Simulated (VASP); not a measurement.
The system is SnO.

```xyz
8
Lattice="2.7369 -2.7378 0.0000 2.7369 2.7378 0.0000 0.0000 0.0000 10.2220" Properties=species:S:1:pos:R:3 pbc="T T T"
Sn    2.7369   -1.2952    8.8303
Sn    2.7369    1.2952    1.3916
Sn    2.7369   -1.4426    3.7193
Sn    2.7369    1.4426    6.5026
O     1.3685   -0.0654    2.5555
O     4.1054    0.0654    7.6665
O     1.3685    0.0654    7.6665
O     4.1054   -0.0654    2.5555
```

Base run:

```yaml
Program: VASP 6.6.1
Functional: PBE
Potentials_or_basis: VASP PAW PBE potentials, release 64 (Sn_d, O)
Cutoff: 520 eV
k_mesh: 4 × 4 × 2, shifted
Occupations: gaussian, width 0.02 eV
Spin: no spin polarisation
```

Its results: band gap on the k mesh 1.47 eV; pressure -0.2 GPa; largest force 0.049 eV/Å.

Question: The run is repeated on the same cell with these changes: k mesh from 4 × 4 × 2, shifted to 4 × 4 × 1, through Γ. What comes out?

Answer: Band gap on the k mesh 0.54 eV; pressure -0.1 GPa; largest force 0.062 eV/Å.

Caveats: some runs use coarse meshes; spin-orbit coupling is left out, which moves the levels of the heavy elements; a shifted mesh leaves out Γ, where band edges can lie (at least some runs); semilocal functionals underestimate gaps, and a narrow one can read as zero (at least some runs).

A k mesh can miss the band edges.

Timing: of two timed runs behind this (PBE single point; inputs of 8 atoms), the shorter took 65 s of wall time and the longer 1.7 min, on one MPI rank of Intel Xeon Platinum 8488C (Sapphire Rapids). Launch command: `mpirun -np 1 vasp_std > vasp.out`. The hosts were shared, so the times are rough.
